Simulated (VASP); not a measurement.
# MoRh (P-6m2) in VASP: single point with LDA

Aim: the single point of MoRh with LDA.

Everything below comes from runs of VASP 6.6.1. Logs are shortened: lines on timing, memory, paths and dates and some standing lists are left out, and cuts for length are marked.

### Step 1. The cell of the first run

The structure is hexagonal, space group P-6m2 (No. 187). Conventional cell: a = 2.723 Å, b = 2.723 Å, c = 4.360 Å, α = 90.00°, β = 90.00°, γ = 120.00°. Mo (site symmetry -6m2) has 6 Rh at 2.69 Å and 6 Mo at 2.72 Å within 3.5 Å. Rh (site symmetry -6m2) has 6 Mo at 2.69 Å and 6 Rh at 2.72 Å within 3.5 Å.

### Step 2. Single point, LDA

INCAR reads:

```
SYSTEM = MoRh
PREC = Accurate ; ENCUT = 500
EDIFF = 1E-6 ; ISMEAR = 1
SIGMA = 0.1 ; LREAL = .False.
LASPH = .True. ; NELM = 120
ALGO = Normal ; ISIF = 2
LWAVE = .False. ; LCHARG = .False.
GGA = CA ; NBANDS = 22
GGA_COMPAT = .False.
```

KPOINTS reads:

```
regular mesh
0
Gamma
  9 9 5
  0 0 0
```

POSCAR reads:

```
MoRh
1.0
    2.7232089688      0.0000000000      0.0000000000
   -1.3616044844      2.3583681468      0.0000000000
    0.0000000000      0.0000000000      4.3602554371
Mo Rh
1 1
Direct
    0.0000000000      0.0000000000      0.5000000000
    0.3333333333      0.6666666667      0.0000000000
```

Potentials or basis: VASP PAW LDA potentials, release 64 (Mo_sv, Rh_pv).

Started as:

```sh
$ cat potpaw_LDA.64/Mo_sv/POTCAR potpaw_LDA.64/Rh_pv/POTCAR > POTCAR
$ mpirun -np 1 vasp_std > vasp.out
```

OUTCAR:

```text
SYSTEM = MoRh
   PREC = Accurate
   ENCUT = 500
   EDIFF = 1E-6
   ISMEAR = 1
   LREAL = .False.
   LASPH = .True.
   NELM = 120
   ISIF = 2
   GGA = CA

 ion  position               nearest neighbor table
   1  0.000  0.000  0.500-   2 2.69   2 2.69   2 2.69   2 2.69   2 2.69   2 2.69
   2  0.333  0.667  0.000-   1 2.69   1 2.69   1 2.69   1 2.69   1 2.69   1 2.69

  LATTYP: Found a hexagonal cell.
 ALAT       =     2.7232089688
 C/A-ratio  =     1.6011461063

  Lattice vectors:

 A1 = (   2.7232089688,   0.0000000000,   0.0000000000)
 A2 = (  -1.3616044844,   2.3583681468,   0.0000000000)
 A3 = (   0.0000000000,   0.0000000000,   4.3602554371)

Analysis of symmetry for initial positions (statically):
=====================================================================
 Subroutine PRICEL returns:
 Original cell was already a primitive cell.

 Routine SETGRP: Setting up the symmetry group for a
 hexagonal supercell.

 Subroutine GETGRP returns: Found 12 space group operations
 (whereof 12 operations were pure point group operations)
 out of a pool of 24 trial point group operations.

The static configuration has the point symmetry D_3h.

Analysis of symmetry for dynamics (positions and initial velocities):
=====================================================================
 Subroutine PRICEL returns:
 Original cell was already a primitive cell.

 Routine SETGRP: Setting up the symmetry group for a
 hexagonal supercell.

 Subroutine GETGRP returns: Found 12 space group operations
 (whereof 12 operations were pure point group operations)
 out of a pool of 24 trial point group operations.

The dynamic configuration has the point symmetry D_3h.

 Subroutine INISYM returns: Found 12 space group operations
 (whereof 12 operations are pure point group operations),
 and found     1 'primitive' translations

----------------------------------------------------------------------------------------

                                     Primitive cell

  volume of cell :      28.0030

  direct lattice vectors                    reciprocal lattice vectors
     2.723208969  0.000000000  0.000000000     0.367213832  0.212011005  0.000000000
    -1.361604484  2.358368147  0.000000000     0.000000000  0.424022009  0.000000000
     0.000000000  0.000000000  4.360255437     0.000000000  0.000000000  0.229344362

  length of vectors
     2.723208969  2.723208969  4.360255437     0.424022009  0.424022009  0.229344362

  position of ions in fractional coordinates (direct lattice)
     0.000000000  0.000000000  0.500000000
     0.333333333  0.666666667  0.000000000

  ion indices of the primitive-cell ions
   primitive index   ion index
                 1           1
                 2           2

----------------------------------------------------------------------------------------

 KPOINTS: regular mesh

Automatic generation of k-mesh.
 Grid dimensions read from file:
 generate k-points for:    9    9    5

 Generating k-lattice:

  Cartesian coordinates                     Fractional coordinates (reciprocal lattice)
     0.040801537  0.023556778  0.000000000     0.111111111  0.000000000  0.000000000
     0.000000000  0.047113557  0.000000000     0.000000000  0.111111111  0.000000000
     0.000000000  0.000000000  0.045868872     0.000000000  0.000000000  0.200000000

  Length of vectors
     0.047113557  0.047113557  0.045868872

  Shift w.r.t. Gamma in fractional coordinates (k-lattice)
     0.000000000  0.000000000  0.000000000

 Subroutine IBZKPT returns following result:
 ===========================================

 Found     36 irreducible k-points:

 Following reciprocal coordinates:
            Coordinates               Weight
  0.000000  0.000000  0.000000      1.000000
  0.111111  0.000000  0.000000      6.000000
  0.222222  0.000000  0.000000      6.000000
  0.333333  0.000000  0.000000      6.000000
  0.444444  0.000000  0.000000      6.000000
  0.111111  0.111111  0.000000      6.000000
[... 16 lines left out ...]
  0.333333  0.222222  0.200000     24.000000
  0.333333  0.333333  0.200000      4.000000
 [... further k-points ...]
   k-points           NKPTS =     36   k-points in BZ     NKDIM =     36   number of bands    NBANDS=     22
   number of dos      NEDOS =    301   number of ions     NIONS =      2
   total plane-waves  NPLWV =  12800
   dimension x,y,z NGX =    20 NGY =   20 NGZ =   32
   dimension x,y,z NGXF=    40 NGYF=   40 NGZF=   64
   ions per type =               1   1
   NGX,Y,Z   is equivalent  to a cutoff of  12.21, 12.21, 12.20 a.u.
   NGXF,Y,Z  is equivalent  to a cutoff of  24.42, 24.42, 24.40 a.u.
 SYSTEM =  MoRh
   PREC   = accura    normal or accurate (medium, high low for compatibility)
   ISTART =      0    job   : 0-new  1-cont  2-samecut
   ICHARG =      2    charge: 1-file 2-atom 10-const
   ISPIN  =      1    spin polarized calculation?
   LNONCOLLINEAR =      F non collinear calculations
   LSORBIT =      F    spin-orbit coupling
   LASPH  =      T    aspherical Exc in radial PAW
   ENCUT  =  500.0 eV  36.75 Ry    6.06 a.u.   4.97  4.97  7.95*2*pi/ulx,y,z
   NELM   =    120;   NELMIN=  2; NELMDL= -5     # of ELM steps
   EDIFF  = 0.1E-05   stopping-criterion for ELM
   LREAL  =      F    real-space projection
   EDIFFG = 0.1E-04   stopping-criterion for IOM
   NSW    =      0    number of steps for IOM
   IBRION =     -1    ionic relax: 0-MD 1-quasi-New 2-CG
   NFREE  =      0    steps in history (QN), initial steepest desc. (CG)
   ISIF   =      2    stress and relaxation
   ISYM   =      2    0-nonsym 1-usesym 2-fastsym
   POTIM  = 0.5000    time-step for ionic-motion
   TEBEG  =    0.0;   TEEND  =   0.0 temperature during run
   PSTRESS=    0.0 pullay stress
   NELECT =      29.0000    total number of electrons
   NUPDOWN=      -1.0000    fix difference up-down
   EMIN   =  10.00;   EMAX   =-10.00  energy-range for DOS
   EFERMI =   0.00;   METHOD = LEGACY
   ISMEAR =     1;   SIGMA  =   0.10  broadening in eV -4-tet -1-fermi 0-gaus
   EFERMI_NEDOS =   21; number of points for ismear=-14 and -15
   IALGO  =     38    algorithm
   IMIX   =      4    mixing-type and parameters
     AMIX     =   0.40;   BMIX     =  1.00
     AMIX_MAG =   1.60;   BMIX_MAG =  1.00
  volume/ion in A,a.u.               =      14.00        94.49
  Fermi-wavevector in a.u.,A,eV,Ry     =   1.656301  3.129956 37.325323  2.743334
  Thomas-Fermi vector in A             =   2.744249
   LORBIT       =      0    0 simple, 1 ext, 2 COOP (PROOUT), +10 PAW based schemes
   GGA     = CA    functional components
   LHFCALC =     F    Hartree Fock is set to
   AEXX    =    0.0000 exact exchange contribution
   IVDW    =     0    specifies the selected vdW correction
   LEPSILON=     F    determine dielectric tensor
   LRPA    =     F    only Hartree local field effects (RPA)
 non-spin polarized calculation
 Methfessel and Paxton  Order N= 1 SIGMA  =   0.10
  energy-cutoff  :      500.00
  volume of cell :       28.00
 maximum number of plane-waves:       732
 NGX is ok and might be reduce to    20

 number of electron      29.0000011 magnetization

 Free energy of the ion-electron system (eV)
  ---------------------------------------------------
  ext. energy  EPLUGINS =         0.00000000
  ---------------------------------------------------
  free energy    TOTEN  =       -21.06263121 eV

  energy without entropy =      -21.05993495  energy(sigma->0) =      -21.06173245

 E-fermi :  12.8488     XC(G=0): -14.2304

 val. band max:       12.8434997435   @ k =   0.1111   0.0000   0.2000
 cond. band min:      12.8548309833   @ k =   0.2222   0.1111   0.0000
 fundamental gap:      0.0113312397
 Fermi energy:        12.8487969940

 k-point     1 :       0.0000    0.0000    0.0000
  band No.  band energies     occupation
      1     -47.7895      2.00000
      2     -33.8278      2.00000
      3     -33.4018      2.00000
      4     -33.4018      2.00000
      5     -22.1155      2.00000
      6     -21.2618      2.00000
[... 14 lines left out ...]
     21      26.8624      0.00000
     22      29.4304      0.00000

 k-point     2 :       0.1111    0.0000    0.0000
  band No.  band energies     occupation
      1     -47.7622      2.00000
      2     -33.8175      2.00000
      3     -33.4621      2.00000
      4     -33.4163      2.00000
      5     -22.0949      2.00000
      6     -21.4395      2.00000
[... 14 lines left out ...]
     21      27.8182      0.00000
     22      29.9748      0.00000

 k-point     3 :       0.2222    0.0000    0.0000
  band No.  band energies     occupation
      1     -47.6921      2.00000
      2     -33.7915      2.00000
      3     -33.6133      2.00000
      4     -33.4529      2.00000
      5     -22.0422      2.00000
      6     -21.8757      2.00000
[... 14 lines left out ...]
     21      27.9039      0.00000
     22      29.4059      0.00000

 k-point     4 :       0.3333    0.0000    0.0000
  band No.  band energies     occupation
      1     -47.6113      2.00000
      2     -33.7823      2.00000
      3     -33.7617      2.00000
      4     -33.4944      2.00000
      5     -22.3505      2.00000
      6     -21.9813      2.00000
[... 14 lines left out ...]
     21      24.5886      0.00000
     22      27.8022      0.00000

 k-point     5 :       0.4444    0.0000    0.0000
  band No.  band energies     occupation
      1     -47.5579      2.00000
      2     -33.8911      2.00000
      3     -33.7423      2.00000
      4     -33.5213      2.00000
      5     -22.6495      2.00000
      6     -21.9410      2.00000
[... 14 lines left out ...]
     21      24.1997      0.00000
     22      25.9997      0.00000

 k-point     6 :       0.1111    0.1111    0.0000
  band No.  band energies     occupation
      1     -47.7134      2.00000
      2     -33.7994      2.00000
      3     -33.5625      2.00000
      4     -33.4473      2.00000
      5     -22.0582      2.00000
      6     -21.7296      2.00000
[... 14 lines left out ...]
     21      28.7672      0.00000
     22      30.1183      0.00000

 k-point     7 :       0.2222    0.1111    0.0000
  band No.  band energies     occupation
      1     -47.6379      2.00000
      2     -33.7715      2.00000
      3     -33.7100      2.00000
      4     -33.4989      2.00000
      5     -22.1472      2.00000
      6     -22.0012      2.00000
[... 324 lines left out ...]
      6     -21.9483      2.00000
[... 14 lines left out ...]
     21      26.0555      0.00000
     22      26.4203      0.00000

 k-point    21 :       0.4444    0.1111    0.2000
  band No.  band energies     occupation
      1     -47.5435      2.00000
      2     -33.8894      2.00000
      3     -33.7384      2.00000
      4     -33.5626      2.00000
      5     -22.6315      2.00000
      6     -21.9251      2.00000
[... 14 lines left out ...]
     21      25.0397      0.00000
     22      25.5069      0.00000

 k-point    22 :       0.2222    0.2222    0.2000
  band No.  band energies     occupation
      1     -47.5755      2.00000
      2     -33.7933      2.00000
      3     -33.7484      2.00000
      4     -33.5793      2.00000
      5     -22.3665      2.00000
      6     -21.9526      2.00000
[... 14 lines left out ...]
     21      24.9915      0.00000
     22      26.9270      0.00000

 k-point    23 :       0.3333    0.2222    0.2000
  band No.  band energies     occupation
      1     -47.5343      2.00000
      2     -33.8318      2.00000
      3     -33.7354      2.00000
      4     -33.6461      2.00000
      5     -22.4724      2.00000
      6     -21.9497      2.00000
[... 14 lines left out ...]
     21      24.4126      0.00000
     22      26.5138      0.00000

 k-point    24 :       0.3333    0.3333    0.2000
  band No.  band energies     occupation
      1     -47.5199      2.00000
      2     -33.7597      2.00000
      3     -33.7557      2.00000
      4     -33.7308      2.00000
      5     -22.2707      2.00000
      6     -22.2604      2.00000
[... 14 lines left out ...]
     21      26.1431      0.00000
     22      26.6606      0.00000

 [... further k-points ...]

------------------------ aborting loop because EDIFF is reached ----------------------------------------

  FORCE on cell =-STRESS in cart. coord.  units (eV):
  Direction    XX          YY          ZZ          XY          YZ          ZX
  --------------------------------------------------------------------------------------
  -------------------------------------------------------------------------------------
  Total        0.1815015      0.1815015      0.2291341      0.0000000      0.0000000     -0.0000000
  in kB       10.3845185     10.3845185     13.1097925      0.0000000      0.0000000     -0.0000000
  external PRESSURE =      11.2929432 kB  Pullay stress =       0.0000000 kB

 VOLUME and BASIS-vectors are now :
 -----------------------------------------------------------------------------
  energy-cutoff  :      500.00
  volume of cell :       28.00
      direct lattice vectors                 reciprocal lattice vectors
     2.723208969  0.000000000  0.000000000     0.367213832  0.212011005  0.000000000
    -1.361604484  2.358368147  0.000000000     0.000000000  0.424022009  0.000000000
     0.000000000  0.000000000  4.360255437     0.000000000  0.000000000  0.229344362

 POSITION                                       TOTAL-FORCE (eV/Angst)
 -----------------------------------------------------------------------------------
      0.00000      0.00000      2.18013        -0.000000      0.000000      0.000000
     -0.00000      1.57225      0.00000         0.000000      0.000000      0.000000
 -----------------------------------------------------------------------------------
    total drift:                                0.000000     -0.000000     -0.000000

  FREE ENERGIE OF THE ION-ELECTRON SYSTEM (eV)
  ---------------------------------------------------
  free  energy   TOTEN  =       -21.0626312074 eV

  energy  without entropy=      -21.0599349468  energy(sigma->0) =      -21.06173245
```

Run time: 18 s. Hardware: 1 thread of Intel Xeon 8481C, shared host; peak memory 0.14 GiB.

What came out:

```
Free energy            : -21.0626 eV
Pressure               : 1.1 GPa
Band gap on the k mesh : zero (an odd number of electrons rules out a gap without spin polarisation)
```

Stress tensor (GPa, compression positive):
```
1.04 0.00 0.00
0.00 1.04 0.00
0.00 0.00 1.31
```
